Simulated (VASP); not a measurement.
The system is BaTiO3.

```
Ba Ti O
1.0
     3.98550    0.00000    0.00000
     0.00000    2.83690    2.84515
     0.00000   -2.83690    2.84515
Ba Ti O
1 1 3
Cartesian
  0.0000 0.0000 0.0000
  1.9928 0.0000 2.9157
  1.9928 1.3804 4.2594
  1.9928 -1.3804 4.2594
  0.0000 0.0000 2.7735
```

- Program: VASP 6.6.1
- Task: relaxation of cell and atoms
- Functional: BLYP
- Potentials or basis: VASP PAW PBE potentials, release 64 (Ba_sv, Ti_sv, O)
- Cutoff: 600 eV
- k mesh: 7 × 7 × 7
- Occupations: fermi-dirac, width 0.05 eV
- Spin: no spin polarisation

At the start: pressure 9.7 GPa; volume 12.87 Å³/atom.

How do energy, volume and symmetry change on relaxing?

Over 26 steps the energy falls by 43.2 meV/atom and the volume is 14.28 Å³/atom (+11.0 %); space group Amm2 (No. 38, to 0.1 Å) before and after.

The path:
```
step  energy change (eV)  largest force (eV/Å)  pressure (GPa)  volume (Å³)
   1              0.0000                0.2390            9.71        64.34
   2             -0.0372                0.6359           -6.96        71.88
   3             -0.1159                0.3834           -0.33        68.31
   4             -0.1376                0.4389           -0.16        68.51
   5             -0.1744                0.2089            1.28        69.12
   6             -0.1851                0.2271            0.60        69.80
   7             -0.1908                0.2608           -0.22        70.81
   8             -0.2002                0.2287           -0.49        70.78
   9             -0.2039                0.1930           -0.68        70.75
  10             -0.2075                0.1606            0.54        70.28
  11             -0.2076                0.1556            0.72        70.21
  12             -0.2107                0.0933            0.58        70.41
  13             -0.2134                0.0557            0.33        70.72
  14             -0.2137                0.0830            0.23        70.86
  15             -0.2149                0.0881           -0.29        71.17
  16             -0.2149                0.0935           -0.32        71.21
  17             -0.2157                0.0379            0.00        71.17
  18             -0.2157                0.0334            0.09        71.16
  19             -0.2158                0.0198            0.06        71.22
  20             -0.2158                0.0145           -0.03        71.37
  21             -0.2159                0.0122           -0.06        71.41
  22             -0.2159                0.0124           -0.08        71.42
  23             -0.2159                0.0151            0.07        71.35
  24             -0.2159                0.0107            0.03        71.39
  25             -0.2159                0.0111            0.01        71.40
  26             -0.2159                0.0075           -0.02        71.40
```

Final structure:
```xyz
5
Lattice="3.9855 0.0000 0.0000 0.0000 2.9715 3.0144 0.0000 -2.9715 3.0144" Properties=species:S:1:pos:R:3 pbc="T T T"
Ba    0.0000    0.0000    0.0993
Ti    1.9927    0.0000    3.2211
O     1.9927    1.4075    4.4093
O     1.9927   -1.4075    4.4093
O     0.0000    0.0000    2.9142
```

Caveat: the PAW data sets were made with another functional, which shifts forces and pressure a little.

Run time: the BLYP cell relaxation behind this (5 atoms in its input) needed 12 min (wall time) on one MPI rank of Intel Xeon 6975P-C (Granite Rapids). The command was `mpirun -np 1 vasp_std > vasp.out`. The host was shared with other jobs.
